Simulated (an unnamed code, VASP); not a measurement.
**Two plane-wave programs on InSb2**

Contents of INCAR:

```
PREC     = Accurate       # precision mode
ENCUT    = 600            # plane-wave cutoff, eV
EDIFF    = 1E-7           # SCF threshold, eV
ISMEAR   = 0              # smearing method
SIGMA    = 0.1            # smearing width, eV
LREAL    = False          # projectors in reciprocal space
LASPH    = True           # aspherical terms in the spheres
NELM     = 80             # most SCF steps
ALGO     = Normal         # electronic algorithm
ISIF     = 3              # what is computed and relaxed
LWAVE    = False          # write WAVECAR
LCHARG   = False          # write CHGCAR
GGA      = PE             # functional
IBRION   = 2              # ionic algorithm
NSW      = 100            # ionic steps
EDIFFG   = -0.01          # ionic threshold
```

KPOINTS

```
regular mesh
0
Gamma
  12 12 16
```

File POSCAR:

```
InSb2
1.0
    5.7506457202      0.0000000000      0.0000000000
   -2.8753228601      4.9802052819      0.0000000000
    0.0000000000      0.0000000000      3.0371072301
In Sb
1 2
Direct
    0.0000000000      0.0000000000      0.5000000000
    0.3333333333      0.6666666667      0.5000000000
    0.6666666667      0.3333333333      0.5000000000
```

Input for the unnamed code:

```yaml
crystal:
  lattice:
    - [5.7506457202, 0.0, 0.0]
    - [-2.8753228601, 4.9802052819, 0.0]
    - [0.0, 0.0, 3.0371072301]
  atoms:
    - { symbol: In, position: [0.0, 0.0, 0.5] }
    - { symbol: Sb, position: [0.3333333333, 0.6666666667, 0.5] }
    - { symbol: Sb, position: [0.6666666667, 0.3333333333, 0.5] }
basis:
  ecutwfc: 420
kpoints:
  mp_grid: { grid: [12, 12, 16] }
hamiltonian:
  xc: pbe
scf:
  occupations: { method: gaussian, width: 0.1 }
output:
  forces: true
  stress: true
  eigenvalues: true
relax:
  adjacent_minimum: "off"
  f_tol: 0.01
  max_steps: 80
  cell: { stress_tol: 0.05 }
```

Alike in both runs: task relaxation of cell and atoms; functional PBE; k mesh 12 × 12 × 16; occupations gaussian, width 0.1 eV; no spin polarisation.

|  | VASP | unnamed code |
| --- | --- | --- |
| version | VASP 6.6.1 | unnamed code |
| potentials or method | VASP PAW PBE potentials, release 64 (In_d, Sb) | scalar-relativistic, plane waves, PAW |
| plane-wave cutoff (eV) | 600 | 420 |
| valence electrons in the cell | 23 | 43 |

```tsv
	VASP	unnamed code	unnamed code less VASP
gap on the k mesh at the Fermi level, each at its own relaxed structure (eV)	none	none	-
relaxed volume (Å³/atom)	28.76	28.80	+0.033
relaxed length of the cell vector where the two differ most in proportion (Å)	5.706	5.708	+0.0028
```

A gap of «none» marks a metal or a gap that the smearing closes. VASP's potentials hold 23 valence electrons a cell and the unnamed code's 43, so a difference there can come from the potentials and not from the codes.

Spin-orbit coupling is off throughout. Noted on VASP's run: too few bands were computed for a metal, which touches its energy and stress.

Time and hardware:

- unnamed code: 73 s of wall time on 1 thread of an Arm Neoverse V2, started by `dft run input.yaml --threads 1 --pin off --max-ram 2560MiB --backend cpu --events-out ev --progress --plain --runs-dir out`.

Each run was timed once on a host shared with other jobs, which can slow it. The unnamed code's time covers its whole relaxation, of 4 steps. The unnamed code was a development build.
